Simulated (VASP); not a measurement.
# Zn (P6_3/mmc) in VASP: single point with PBEsol

Aim: the single point of Zn with PBEsol.

All numbers are computed with VASP 6.6.1; they aren't measurements. Logs are shortened: lines on timing, memory, paths and dates and some standing lists are left out, and cuts for length are marked.

**1. The cell of the first run**

The structure is hexagonal, space group P6_3/mmc (No. 194). The conventional cell has a = 2.587 Å, b = 2.587 Å, c = 9.888 Å, α = 90.00°, β = 90.00°, γ = 120.00°. Zn (site symmetry -3m) has 12 Zn at 2.59 to 2.89 Å within 3.4 Å. Zn (site symmetry -6m2) has 12 Zn at 2.59 to 2.89 Å within 3.4 Å.

**2. Single point, PBEsol**

Contents of INCAR:

```
ALGO = Fast ; EDIFF = 1E-6
ENCUT = 520 ; GGA = PS
ISIF = 2 ; ISMEAR = 0
LASPH = T ; LCHARG = F
LREAL = F ; LWAVE = F
NBANDS = 32 ; NELM = 100
PREC = Accurate ; SIGMA = 0.1
```

Contents of KPOINTS:

```
k-points
0
Gamma
  18 18 4
```

Contents of POSCAR:

```
Zn
1.0
    2.5871268840      0.0000000000      0.0000000000
   -1.2935634420      2.2405176044      0.0000000000
    0.0000000000      0.0000000000      9.8878595877
Zn
4
Direct
    0.0000000000      0.0000000000      0.0000000000
    0.3333333333      0.6666666667      0.2500000000
    0.0000000000      0.0000000000      0.5000000000
    0.6666666667      0.3333333333      0.7500000000
```

Potentials or basis: VASP PAW PBE potentials, release 64 (Zn).

On the command line:

```console
$ cat potpaw_PBE.64/Zn/POTCAR > POTCAR
$ mpirun -np 1 vasp_std > vasp.out
```

OUTCAR:

```text
EDIFF = 1E-6
   ENCUT = 520
   GGA = PS
   ISIF = 2
   ISMEAR = 0
   LASPH = T
   LREAL = F
   NELM = 100
   PREC = Accurate

 ion  position               nearest neighbor table
   1  0.000  0.000  0.000-   2 2.89   4 2.89   4 2.89   2 2.89   4 2.89   2 2.89
   2  0.333  0.667  0.250-   1 2.89   3 2.89   1 2.89   3 2.89   1 2.89   3 2.89
   3  0.000  0.000  0.500-   2 2.89   4 2.89   4 2.89   2 2.89   4 2.89   2 2.89
   4  0.667  0.333  0.750-   1 2.89   3 2.89   1 2.89   3 2.89   1 2.89   3 2.89

  LATTYP: Found a hexagonal cell.
 ALAT       =     2.5871268840
 C/A-ratio  =     3.8219461322

  Lattice vectors:

 A1 = (   2.5871268840,   0.0000000000,   0.0000000000)
 A2 = (  -1.2935634420,   2.2405176044,   0.0000000000)
 A3 = (   0.0000000000,   0.0000000000,   9.8878595877)

Analysis of symmetry for initial positions (statically):
=====================================================================
 Subroutine PRICEL returns:
 Original cell was already a primitive cell.

 Routine SETGRP: Setting up the symmetry group for a
 hexagonal supercell.

 Subroutine GETGRP returns: Found 24 space group operations
 (whereof 12 operations were pure point group operations)
 out of a pool of 24 trial point group operations.

The static configuration has the point symmetry D_3d.
 The point group associated with its full space group is D_6h.

Analysis of symmetry for dynamics (positions and initial velocities):
=====================================================================
 Subroutine PRICEL returns:
 Original cell was already a primitive cell.

 Routine SETGRP: Setting up the symmetry group for a
 hexagonal supercell.

 Subroutine GETGRP returns: Found 24 space group operations
 (whereof 12 operations were pure point group operations)
 out of a pool of 24 trial point group operations.

The dynamic configuration has the point symmetry D_3d.
 The point group associated with its full space group is D_6h.

 Subroutine INISYM returns: Found 24 space group operations
 (whereof 12 operations are pure point group operations),
 and found     1 'primitive' translations

----------------------------------------------------------------------------------------

                                     Primitive cell

  volume of cell :      57.3150

  direct lattice vectors                    reciprocal lattice vectors
     2.587126884  0.000000000  0.000000000     0.386529167  0.223162719  0.000000000
    -1.293563442  2.240517604  0.000000000     0.000000000  0.446325437  0.000000000
     0.000000000  0.000000000  9.887859588     0.000000000  0.000000000  0.101134122

  length of vectors
     2.587126884  2.587126884  9.887859588     0.446325438  0.446325437  0.101134122

  position of ions in fractional coordinates (direct lattice)
     0.000000000  0.000000000  0.000000000
     0.333333333  0.666666667  0.250000000
     0.000000000  0.000000000  0.500000000
     0.666666667  0.333333333  0.750000000

  ion indices of the primitive-cell ions
   primitive index   ion index
                 1           1
                 2           2
                 3           3
                 4           4

----------------------------------------------------------------------------------------

 KPOINTS: k-points

Automatic generation of k-mesh.
 Grid dimensions read from file:
 generate k-points for:   18   18    4

 Generating k-lattice:

  Cartesian coordinates                     Fractional coordinates (reciprocal lattice)
     0.021473843  0.012397929  0.000000000     0.055555556  0.000000000  0.000000000
     0.000000000  0.024795858  0.000000000     0.000000000  0.055555556  0.000000000
     0.000000000  0.000000000  0.025283531     0.000000000  0.000000000  0.250000000

  Length of vectors
     0.024795858  0.024795858  0.025283531

  Shift w.r.t. Gamma in fractional coordinates (k-lattice)
     0.000000000  0.000000000  0.000000000

 Subroutine IBZKPT returns following result:
 ===========================================

 Found    111 irreducible k-points:

 Following reciprocal coordinates:
            Coordinates               Weight
  0.000000  0.000000  0.000000      1.000000
  0.055556  0.000000  0.000000      6.000000
  0.111111  0.000000  0.000000      6.000000
  0.166667  0.000000  0.000000      6.000000
  0.222222  0.000000  0.000000      6.000000
  0.277778  0.000000  0.000000      6.000000
[... 16 lines left out ...]
  0.333333  0.111111  0.000000     12.000000
  0.388889  0.111111  0.000000     12.000000
 [... further k-points ...]
   k-points           NKPTS =    111   k-points in BZ     NKDIM =    111   number of bands    NBANDS=     32
   number of dos      NEDOS =    301   number of ions     NIONS =      4
   total plane-waves  NPLWV =  32000
   dimension x,y,z NGX =    20 NGY =   20 NGZ =   80
   dimension x,y,z NGXF=    40 NGYF=   40 NGZF=  160
   ions per type =               4
   NGX,Y,Z   is equivalent  to a cutoff of  12.85, 12.85, 13.45 a.u.
   NGXF,Y,Z  is equivalent  to a cutoff of  25.70, 25.70, 26.90 a.u.
 SYSTEM =  unknown system
   PREC   = accura    normal or accurate (medium, high low for compatibility)
   ISTART =      0    job   : 0-new  1-cont  2-samecut
   ICHARG =      2    charge: 1-file 2-atom 10-const
   ISPIN  =      1    spin polarized calculation?
   LNONCOLLINEAR =      F non collinear calculations
   LSORBIT =      F    spin-orbit coupling
   LASPH  =      T    aspherical Exc in radial PAW
   ENCUT  =  520.0 eV  38.22 Ry    6.18 a.u.   4.81  4.81 18.38*2*pi/ulx,y,z
   NELM   =    100;   NELMIN=  2; NELMDL= -5     # of ELM steps
   EDIFF  = 0.1E-05   stopping-criterion for ELM
   LREAL  =      F    real-space projection
   EDIFFG = 0.1E-04   stopping-criterion for IOM
   NSW    =      0    number of steps for IOM
   IBRION =     -1    ionic relax: 0-MD 1-quasi-New 2-CG
   NFREE  =      0    steps in history (QN), initial steepest desc. (CG)
   ISIF   =      2    stress and relaxation
   ISYM   =      2    0-nonsym 1-usesym 2-fastsym
   POTIM  = 0.5000    time-step for ionic-motion
   TEBEG  =    0.0;   TEEND  =   0.0 temperature during run
   PSTRESS=    0.0 pullay stress
   NELECT =      48.0000    total number of electrons
   NUPDOWN=      -1.0000    fix difference up-down
   EMIN   =  10.00;   EMAX   =-10.00  energy-range for DOS
   EFERMI =   0.00;   METHOD = LEGACY
   ISMEAR =     0;   SIGMA  =   0.10  broadening in eV -4-tet -1-fermi 0-gaus
   EFERMI_NEDOS =   21; number of points for ismear=-14 and -15
   IALGO  =     68    algorithm
   IMIX   =      4    mixing-type and parameters
     AMIX     =   0.40;   BMIX     =  1.00
     AMIX_MAG =   1.60;   BMIX_MAG =  1.00
  volume/ion in A,a.u.               =      14.33        96.70
  Fermi-wavevector in a.u.,A,eV,Ry     =   1.543118  2.916070 32.398369  2.381213
  Thomas-Fermi vector in A             =   2.648826
   LORBIT       =      0    0 simple, 1 ext, 2 COOP (PROOUT), +10 PAW based schemes
   GGA     = PS    functional components
   LHFCALC =     F    Hartree Fock is set to
   AEXX    =    0.0000 exact exchange contribution
   IVDW    =     0    specifies the selected vdW correction
   LEPSILON=     F    determine dielectric tensor
   LRPA    =     F    only Hartree local field effects (RPA)
 non-spin polarized calculation
 RMM-DIIS sequential band-by-band and
 Gauss-broadening in eV      SIGMA  =   0.10
  energy-cutoff  :      520.00
  volume of cell :       57.32
 maximum number of plane-waves:      1565
 NGX is ok and might be reduce to    20
   NGX =  9   NGY =  9   NGZ = 37

 number of electron      48.0000020 magnetization

 Free energy of the ion-electron system (eV)
  ---------------------------------------------------
  ext. energy  EPLUGINS =         0.00000000
  ---------------------------------------------------
  free energy    TOTEN  =        -6.30900778 eV

  energy without entropy =       -6.30552462  energy(sigma->0) =       -6.30726620

 E-fermi :   3.4391     XC(G=0): -12.0108

 val. band max:        3.4237343327   @ k =   0.2222   0.2222   0.0000
 cond. band min:       3.4574628204   @ k =   0.2778   0.1667   0.0000
 fundamental gap:      0.0337284877
 Fermi energy:         3.4391488764

 k-point     1 :       0.0000    0.0000    0.0000
  band No.  band energies     occupation
      1      -7.5404      2.00000
      2      -6.2612      2.00000
      3      -6.2549      2.00000
      4      -5.5801      2.00000
      5      -4.7568      2.00000
      6      -4.4789      2.00000
[... 24 lines left out ...]
     31      22.2947      0.00000
     32      23.0870      0.00000

 k-point     2 :       0.0556    0.0000    0.0000
  band No.  band energies     occupation
      1      -7.4426      2.00000
      2      -6.1755      2.00000
      3      -6.1691      2.00000
      4      -5.5315      2.00000
      5      -4.7426      2.00000
      6      -4.5067      2.00000
[... 24 lines left out ...]
     31      21.1984      0.00000
     32      21.7602      0.00000

 k-point     3 :       0.1111    0.0000    0.0000
  band No.  band energies     occupation
      1      -7.1529      2.00000
      2      -5.9299      2.00000
      3      -5.9236      2.00000
      4      -5.3978      2.00000
      5      -4.7047      2.00000
      6      -4.5832      2.00000
[... 24 lines left out ...]
     31      18.9817      0.00000
     32      19.7501      0.00000

 k-point     4 :       0.1667    0.0000    0.0000
  band No.  band energies     occupation
      1      -6.6863      2.00000
      2      -5.5756      2.00000
      3      -5.5699      2.00000
      4      -5.2209      2.00000
      5      -4.6767      2.00000
      6      -4.6500      2.00000
[... 24 lines left out ...]
     31      17.4928      0.00000
     32      18.4092      0.00000

 k-point     5 :       0.2222    0.0000    0.0000
  band No.  band energies     occupation
      1      -6.0914      2.00000
      2      -5.2637      2.00000
      3      -5.2631      2.00000
      4      -5.0825      2.00000
      5      -4.7379      2.00000
      6      -4.7166      2.00000
[... 584 lines left out ...]
     31      12.9806      0.00000
     32      14.5501      0.00000

 k-point    22 :       0.2778    0.1111    0.0000
  band No.  band energies     occupation
      1      -5.1353      2.00000
      2      -5.0836      2.00000
      3      -5.0730      2.00000
      4      -4.9771      2.00000
      5      -4.8655      2.00000
      6      -4.7991      2.00000
[... 24 lines left out ...]
     31      12.2708      0.00000
     32      13.2839      0.00000

 k-point    23 :       0.3333    0.1111    0.0000
  band No.  band energies     occupation
      1      -5.1613      2.00000
      2      -5.1432      2.00000
      3      -5.1414      2.00000
      4      -5.0431      2.00000
      5      -4.9389      2.00000
      6      -4.8177      2.00000
[... 24 lines left out ...]
     31      11.6795      0.00000
     32      12.5320      0.00000

 k-point    24 :       0.3889    0.1111    0.0000
  band No.  band energies     occupation
      1      -5.2041      2.00000
      2      -5.1887      2.00000
      3      -5.1781      2.00000
      4      -5.0913      2.00000
      5      -4.9866      2.00000
      6      -4.8369      2.00000
[... 24 lines left out ...]
     31      11.4021      0.00000
     32      12.9938      0.00000

 [... further k-points ...]

------------------------ aborting loop because EDIFF is reached ----------------------------------------

  FORCE on cell =-STRESS in cart. coord.  units (eV):
  Direction    XX          YY          ZZ          XY          YZ          ZX
  --------------------------------------------------------------------------------------
  -------------------------------------------------------------------------------------
  Total        0.2371285      0.2371285      0.1164710      0.0000000      0.0000000      0.0000000
  in kB        6.6286630      6.6286630      3.2558167      0.0000000      0.0000000      0.0000000
  external PRESSURE =       5.5043809 kB  Pullay stress =       0.0000000 kB

 VOLUME and BASIS-vectors are now :
 -----------------------------------------------------------------------------
  energy-cutoff  :      520.00
  volume of cell :       57.32
      direct lattice vectors                 reciprocal lattice vectors
     2.587126884  0.000000000  0.000000000     0.386529167  0.223162719  0.000000000
    -1.293563442  2.240517604  0.000000000     0.000000000  0.446325437  0.000000000
     0.000000000  0.000000000  9.887859588     0.000000000  0.000000000  0.101134122

 POSITION                                       TOTAL-FORCE (eV/Angst)
 -----------------------------------------------------------------------------------
      0.00000      0.00000      0.00000        -0.000000      0.000000     -0.000000
     -0.00000      1.49368      2.47196         0.000000     -0.000000     -0.000000
      0.00000      0.00000      4.94393        -0.000000      0.000000     -0.000000
      1.29356      0.74684      7.41589        -0.000000      0.000000      0.000000
 -----------------------------------------------------------------------------------
    total drift:                                0.000000     -0.000000     -0.000000

  FREE ENERGIE OF THE ION-ELECTRON SYSTEM (eV)
  ---------------------------------------------------
  free  energy   TOTEN  =        -6.3090077761 eV

  energy  without entropy=       -6.3055246202  energy(sigma->0) =       -6.30726620
```

Run time: 86 s. Hardware: 1 thread of Intel Xeon 6975P-C (Granite Rapids), shared host; peak memory 0.27 GiB.

What came out:

```yaml
Free_energy: -6.3090 eV
Pressure: 0.6 GPa
Band_gap_on_the_k_mesh: zero (bands 24 and 25 overlap by 5.15 eV)
```

Levels at points of the mesh, in eV from the Fermi level:
```tsv
k point	band 22	band 23	band 24	band 25	band 26	band 27
(0.00, 0.00, 0.00)	-7.22	-7.22	-4.16	-3.39	4.14	4.14
(0.50, 0.00, 0.00)	-2.47	-2.07	-1.70	0.08	0.19	2.96
(0.00, 0.00, 0.50)	-7.25	-6.51	-6.51	-0.16	-0.16	9.04
(0.50, 0.00, 0.50)	-2.75	-1.96	-1.96	0.73	0.73	1.96
```

Caveat: the PAW data sets were made with another functional, which shifts forces and pressure a little.
